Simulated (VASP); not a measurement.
## AlCo: single point with PBEsol

The system is AlCo.

```
Al Co
1.0
     2.81940    0.00000    0.00000
     0.00000    2.81940    0.00000
     0.00000    0.00000    2.81940
Al Co
1 1
Direct
  0.00000 0.00000 0.00000
  0.50000 0.50000 0.50000
```

- Program: VASP 6.6.1
- Task: single point
- Functional: PBEsol
- Potentials or basis: VASP PAW PBE potentials, release 64 (Al, Co)
- Cutoff: 600 eV
- k mesh: 14 × 14 × 14
- Occupations: methfessel-paxton, width 0.05 eV
- Spin: collinear spin, ferromagnetic start
- Starting moments: [0.0, 2.5] μB
- Dipole correction: no
- Further INCAR settings: ALGO = Normal; EDIFF = 1e-06; NBANDS = 17

```json
{
  "Pressure": "0.8 GPa",
  "Band gap on the k mesh": "zero (filled and empty bands overlap)",
  "Net moment": "0.00 μB per cell",
  "Valence electrons inside the program's atomic spheres": "Al 0.84; Co 8.52"
}
```

Levels at points of the mesh, in eV from the Fermi level:
Spin up:
```
           k point  band 2  band 3  band 4  band 5  band 6  band 7  band 8  band 9  band 10  band 11
(0.00, 0.00, 0.00)   -3.15   -3.15   -0.88   -0.88   -0.88    6.10    6.10    6.10     8.86     8.86
(0.50, 0.00, 0.00)   -6.83   -2.54   -1.80   -1.80   -0.76    0.16    8.43   10.74    10.74    11.99
(0.50, 0.50, 0.00)   -3.24   -2.76   -2.76   -1.58   -1.58   -0.29    2.47    3.67    13.11    16.09
(0.50, 0.50, 0.50)   -4.10   -4.10   -0.25   -0.25    2.34    2.34    2.34    4.42     5.52     5.52
```
Spin down:
```csv
k point,band 2,band 3,band 4,band 5,band 6,band 7,band 8,band 9,band 10,band 11
"(0.00, 0.00, 0.00)",-3.15,-3.15,-0.88,-0.88,-0.88,6.10,6.10,6.10,8.86,8.86
"(0.50, 0.00, 0.00)",-6.83,-2.54,-1.80,-1.80,-0.76,0.16,8.43,10.74,10.74,11.99
"(0.50, 0.50, 0.00)",-3.24,-2.76,-2.76,-1.58,-1.58,-0.29,2.47,3.67,13.11,16.09
"(0.50, 0.50, 0.50)",-4.10,-4.10,-0.25,-0.25,2.34,2.34,2.34,4.42,5.52,5.52
```

It took 78 s on 1 thread of Intel Xeon 8481C, with other jobs on the host, peak memory 0.21 GiB.

Caveat: the moments typed at the start vanished in this run; the PAW data sets were made with another functional, which shifts forces and pressure a little.
